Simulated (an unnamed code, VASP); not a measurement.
Ta2N: VASP beside the unnamed code

File INCAR:

```
SYSTEM = Ta2N
PREC     = Accurate       ! precision mode
ENCUT    = 520            ! plane-wave cutoff, eV
EDIFF    = 1E-6           ! SCF threshold, eV
ISMEAR   = 0              ! smearing method
SIGMA    = 0.15           ! smearing width, eV
LREAL    = .FALSE.        ! projectors in reciprocal space
LASPH    = .TRUE.         ! aspherical terms in the spheres
NELM     = 60             ! most SCF steps
ALGO     = Normal         ! electronic algorithm
ISIF     = 2              ! what is computed and relaxed
LWAVE    = .FALSE.        ! write WAVECAR
LCHARG   = .FALSE.        ! write CHGCAR
NBANDS   = 50             ! bands
```

File KPOINTS:

```
regular mesh
0
G
  9 9 8
  0 0 0
```

POSCAR

```
Ta2N
1.0
    5.2641495424      0.0000000000      0.0000000000
   -2.6320747712      4.5588872330      0.0000000000
    0.0000000000      0.0000000000      4.8182760762
Ta N
6 3
Direct
    0.6669289619      0.6669289619      0.7526041962
    0.0000000000      0.3330710381      0.7526041962
    0.3330710381      0.0000000000      0.7526041962
    0.3330710381      0.3330710381      0.2473958038
    0.0000000000      0.6669289619      0.2473958038
    0.6669289619      0.0000000000      0.2473958038
    0.6666666667      0.3333333333      0.5000000000
    0.3333333333      0.6666666667      0.5000000000
    0.0000000000      0.0000000000      0.0000000000
```

Input for the unnamed code:

```yaml
crystal:
  lattice:
    - [5.2641495424, 0.0, 0.0]
    - [-2.6320747712, 4.558887233, 0.0]
    - [0.0, 0.0, 4.8182760762]
  atoms:
    - { symbol: Ta, position: [0.6669289619, 0.6669289619, 0.7526041962] }
    - { symbol: Ta, position: [0.0, 0.3330710381, 0.7526041962] }
    - { symbol: Ta, position: [0.3330710381, 0.0, 0.7526041962] }
    - { symbol: Ta, position: [0.3330710381, 0.3330710381, 0.2473958038] }
    - { symbol: Ta, position: [0.0, 0.6669289619, 0.2473958038] }
    - { symbol: Ta, position: [0.6669289619, 0.0, 0.2473958038] }
    - { symbol: "N", position: [0.6666666667, 0.3333333333, 0.5] }
    - { symbol: "N", position: [0.3333333333, 0.6666666667, 0.5] }
    - { symbol: "N", position: [0.0, 0.0, 0.0] }
basis:
  ecutwfc: 520.0
kpoints:
  mp_grid: { grid: [9, 9, 8] }
hamiltonian:
  xc: lda
  pseudopotentials: { kind: paw, paw: { folder: soft_1 } }
scf:
  occupations: { method: gaussian, width: 0.15 }
output:
  forces: true
  stress: true
  eigenvalues: true
```

Alike in both runs: task single point; functional LDA; k mesh 9 × 9 × 8; occupations gaussian, width 0.15 eV; no spin polarisation.

|  | VASP | unnamed code |
| --- | --- | --- |
| version | VASP 6.6.1 | unnamed code |
| potentials or method | VASP PAW LDA potentials, release 64 (Ta_pv, N), cutoff 520 eV | scalar-relativistic, plane waves, PAW |
| valence electrons in the cell | 81 | 93 |

|  | VASP | unnamed code | unnamed code less VASP |
| --- | --- | --- | --- |
| gap on the k mesh at the Fermi level (eV) | none | none | - |
| pressure (GPa) | 1.7 | 0.2 | -1.59 |
| traceless stress, the component that is largest in VASP (GPa) | 3.93 | 3.92 | -0.015 |
| rms of the force components (eV/Å) | 0.010 | 0.016 | +0.0060 |

LDA's correlation is that of Perdew and Zunger in VASP and of Perdew and Wang (1992) in the unnamed code. Atom by atom the forces differ by 0.007 eV/Å (rms over components). A gap of «none» marks a metal or a gap that the smearing closes. VASP's potentials hold 81 valence electrons a cell and the unnamed code's 93, so a difference there can come from the potentials and not from the codes.

Spin-orbit coupling is off throughout.

Cost of the runs:

|  | VASP | unnamed code |
| --- | --- | --- |
| wall time | not given | 8 s |
| run on | 1 core | 4 threads |
| processor | AMD EPYC 9R45 (Zen 5) | AMD EPYC 7R43 (Zen 3) |
| launch command | `mpirun -np 1 vasp_std > vasp.out` | `dft run input.yaml --threads 4 --pin off --max-ram 8192MiB --backend cpu --events-out ev --progress --plain --runs-dir out` |

Each run was timed once on a shared host, so it is rough. A time includes anything else that the run computed. The unnamed code was a development build.
